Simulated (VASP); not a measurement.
Runs of VASP 6.6.1 on SiNi2. The structure is that of space group P6_3/mmc (No. 194), or close to it. The cells are those of the table. 

```csv
task,cell,cutoff (eV),gap on the mesh (eV),pressure (GPa)
single point,"a = 3.889, b = 3.889, c = 4.828 Å, angles 90.0, 90.0, 120.0°, 6 atoms",520,none,2.2
single point,"a = 3.637, b = 3.637, c = 5.104 Å, angles 90.0, 90.0, 120.0°, 6 atoms",520,none,31.0
relaxation of cell and atoms,"relaxed from a = 3.836, b = 3.836, c = 4.948 Å, angles 90.0, 90.0, 120.0°, 6 atoms",600,none,0.0
single point,"a = 3.908, b = 3.908, c = 4.730 Å, angles 90.0, 90.0, 120.0°, 6 atoms",520,none,(a)
single point,"a = 3.870, b = 3.870, c = 4.927 Å, angles 90.0, 90.0, 120.0°, 6 atoms",520,none,(b)
single point,"a = 3.902, b = 3.902, c = 4.990 Å, angles 90.0, 90.0, 120.0°, 6 atoms",520,none,-5.9
single point,"a = 3.637, b = 3.637, c = 5.216 Å, angles 90.0, 90.0, 120.0°, 6 atoms",520,none,25.6
single point,"a = 3.933, b = 3.933, c = 5.055 Å, angles 90.0, 90.0, 120.0°, 6 atoms",520,none,-11.1
```

Alike in all rows: level r2SCAN; potentials or basis VASP PAW PBE potentials, release 64 (Si, Ni); no spin polarisation; k mesh 12 × 12 × 8; smearing gaussian 0.1 eV.

Problem. Fill in the values left out.

Solution. (a) 4.7; (b) 0.3.

Caveats: the PAW data sets were made with another functional, which shifts forces and pressure a little; the cell stands under tension (at least some runs); the stress differs along the axes, from -0 to 7 GPa (at least some runs); the stress differs along the axes, from 7 to 43 GPa (at least some runs); the stress differs along the axes, from -1 to 15 GPa (at least some runs); the stress differs along the axes, from 0 to 38 GPa (at least some runs).

A gap of «none» marks levels without a gap at the run's occupations.

Wall times with 6 atoms in the input: r2SCAN single point (7 runs), 7.9 to 11 min each on one MPI rank of Intel Xeon Platinum 8488C (Sapphire Rapids); r2SCAN cell relaxation, 25 min on 2 MPI ranks of Intel Xeon Platinum 8259CL (Skylake/Cascade Lake). Launch command of the longest: `mpirun -np 2 vasp_std > vasp.out`. Each time covers all that its run computed. The hosts were shared with other jobs, which can slow a run.
